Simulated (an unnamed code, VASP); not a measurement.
**Y2TaN3: VASP beside the unnamed code**

```
Y Ta N
1.0
     3.92528    0.00000    0.00000
     0.00000    3.92528    0.00000
     0.00000    0.00000    8.33828
Y Ta N
2 1 3
Direct
  0.00000 0.00000 0.00000
  0.50000 0.50000 0.50000
  0.00000 0.00000 0.50000
  0.00000 0.00000 0.72830
  0.00000 0.00000 0.27170
  0.50000 0.50000 0.00000
```

Alike in both runs: functional PBE; k mesh 10 × 10 × 6; occupations gaussian, width 0.1 eV; collinear spin.

The unnamed code relaxed the structure, and its values are those at the end. VASP's run is a single point on that final structure, the one shown.

|  | VASP | unnamed code |
| --- | --- | --- |
| version | VASP 6.6.1 | unnamed code |
| potentials or method | VASP PAW PBE potentials, release 64 (Y_sv, Ta_pv, N) | scalar-relativistic, plane waves, PAW |
| plane-wave cutoff (eV) | 600 | 420 |
| valence electrons in the cell | 48 | 50 |

```csv
,VASP,unnamed code,unnamed code less VASP
gap on the k mesh at the Fermi level (eV),none,none,-
pressure (GPa),0.0,0.0,-0.06
rms of the force components (eV/Å),0.038,0.001,-0.0374
net moment per atom (μB),0.12,0.13,+0.002
size of the moment on the site where the two differ most (μB),0.75,1.06,+0.309
```

Site moments also hang on the region over which each program counts them. A gap of «none» marks a metal or a gap that the smearing closes. With one functional, cell and mesh, what is left measures potentials, basis and numerics. VASP's potentials hold 48 valence electrons a cell and the unnamed code's 50, so a difference there can come from the potentials and not from the codes.

Spin-orbit coupling is off throughout.

Run times:

|  | VASP | unnamed code |
| --- | --- | --- |
| wall time | not given | 7.3 min |
| run on | 4 cores (one MPI rank each) | 1 thread |
| processor | Intel Xeon Platinum 8259CL (Skylake/Cascade Lake) | Intel Xeon at 2.5 GHz (Skylake/Cascade Lake) |
| launch command | `mpirun -np 4 vasp_std > vasp.out` | `dft run input.yaml --threads 1 --pin off --max-ram 2560MiB --backend cpu --events-out ev --progress --plain --runs-dir out` |

Each run was timed once on a shared host, so it is rough. The unnamed code's time covers its whole relaxation, of 4 steps. The unnamed code was a development build. These times show the scale of the cost.
